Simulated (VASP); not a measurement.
**SrTiO3: relaxation of cell and atoms with PBE+U**

SrTiO3:

```
Sr Ti O
1.0
     3.91270    0.00000    0.00000
     0.00000    3.91270    0.00000
     0.00000    0.00000    3.91270
Sr Ti O
1 1 3
Direct
  0.00000 0.00000 0.00000
  0.50000 0.50000 0.50000
  0.50000 0.00000 0.50000
  0.50000 0.50000 0.00000
  0.00000 0.50000 0.50000
```

| Item | Value |
| --- | --- |
| Program | VASP 6.6.1 |
| Task | relaxation of cell and atoms |
| Functional | PBE |
| Potentials or basis | VASP PAW PBE potentials, release 64 (Sr_sv, Ti_sv, O) |
| Cutoff | 600 eV |
| k mesh | 8 × 8 × 8 |
| Occupations | gaussian, width 0.02 eV |
| Spin | no spin polarisation |
| Hubbard terms | Ti d U = 4.0 eV |
| Dipole correction | no |
| Further INCAR settings | ALGO = Normal; EDIFF = 1e-06; IBRION = 2; EDIFFG = -0.005; NSW = 100; ISIF = 3 |

```json
{
 "Relaxed volume": "12.49 Å³/atom",
 "Relaxed cell": "a = 3.967 Å, b = 3.967 Å, c = 3.967 Å, α = 90.00°, β = 90.00°, γ = 90.00°",
 "Space group after relaxing (to 0.1 Å)": "Pm-3m (No. 221)",
 "Energy gained by relaxing": "11.3 meV/atom",
 "Ionic steps": "3",
 "Pressure after relaxing": "0.0 GPa",
 "Band gap on the k mesh": "2.27 eV (least direct gap 2.71 eV)"
}
```

The path:
| step | energy change (eV) | largest force (eV/Å) | pressure (GPa) | volume (Å³) |
| --- | --- | --- | --- | --- |
| 1 | 0.0000 | 0.0000 | 7.44 | 59.90 |
| 2 | -0.0112 | 0.0000 | -5.77 | 64.86 |
| 3 | -0.0567 | 0.0000 | -0.03 | 62.44 |

Final structure:
```
CELL_PARAMETERS angstrom
3.96722 0.00000 0.00000
0.00000 3.96722 0.00000
0.00000 0.00000 3.96722
ATOMIC_POSITIONS crystal
Sr 0.00000 0.00000 0.00000
Ti 0.50000 0.50000 0.50000
O 0.50000 0.00000 0.50000
O 0.50000 0.50000 0.00000
O 0.00000 0.50000 0.50000
```

Levels at points of the mesh, in eV from the valence-band top:
| k point | band 16 | band 17 | band 18 | band 19 | band 20 | band 21 | band 22 | band 23 | band 24 |
| --- | --- | --- | --- | --- | --- | --- | --- | --- | --- |
| (0.00, 0.00, 0.00) | -1.11 | -1.11 | -0.44 | -0.44 | -0.44 | 2.27 | 2.27 | 2.27 | 4.01 |
| (0.50, 0.00, 0.00) | -2.14 | -2.14 | -1.86 | -0.80 | -0.80 | 2.45 | 4.00 | 4.00 | 4.02 |
| (0.50, 0.50, 0.00) | -2.60 | -1.91 | -1.54 | -1.54 | -0.09 | 4.02 | 4.02 | 4.47 | 4.87 |
| (0.50, 0.50, 0.50) | -3.52 | -3.52 | 0.00 | 0.00 | 0.00 | 4.65 | 4.65 | 4.65 | 6.70 |

Eigenvalues of the final occupation matrices:
```
    site  spin  trace               eigenvalues
site 2 d     1   0.79  0.10 0.10 0.10 0.24 0.24
site 2 d     2   0.79  0.10 0.10 0.10 0.24 0.24
```

Run time: 3.1 min on 1 thread of Intel Xeon 8259CL (shared host), peak memory 0.23 GiB.

A k mesh can miss the band edges.
